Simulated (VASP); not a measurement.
The system is CoO.

```
Co O
1.0
     1.50547    0.86918    2.43993
    -1.50547    0.86918    2.43993
     0.00000   -1.73837    2.43993
Co O
1 1
Direct
  0.00000 0.00000 0.00000
  0.50000 0.50000 0.50000
```

Base run:

```yaml
Program: VASP 6.6.1
Functional: PBE
Potentials_or_basis: VASP PAW PBE potentials, release 64 (Co_sv, O)
Cutoff: 700 eV
k_mesh: 11 × 11 × 11
Occupations: gaussian, width 0.1 eV
Spin: collinear spin, ferromagnetic start
Starting_moments: "[2.0, 0.0] μB"
```

Its results: pressure -1.1 GPa; net moment 2.91 μB per cell; site moments Co +2.51; O +0.29 μB.

Question: The run is repeated on the same cell with these changes: functional from PBE to revPBE; occupations from gaussian, width 0.1 eV to fermi-dirac, width 0.05 eV. What comes out?

Answer: Pressure 3.5 GPa; net moment 2.92 μB per cell; site moments Co +2.53; O +0.29 μB.

Caveats: a cell with one magnetic atom can't hold antiferromagnetic order, which such compounds often take; the cell stands under pressure (at least some runs); the PAW data sets were made with another functional, which shifts forces and pressure a little (at least some runs).

Wall times with 2 atoms in the input: PBE single point, 2.2 min on one MPI rank of Intel Xeon 6975P-C (Granite Rapids); revPBE single point, 3.5 min on one MPI rank of Intel Xeon Platinum 8375C (Ice Lake). Launch command: `mpirun -np 1 vasp_std > vasp.out`. Each time covers all that its run computed. The hosts were shared, so the times are rough.
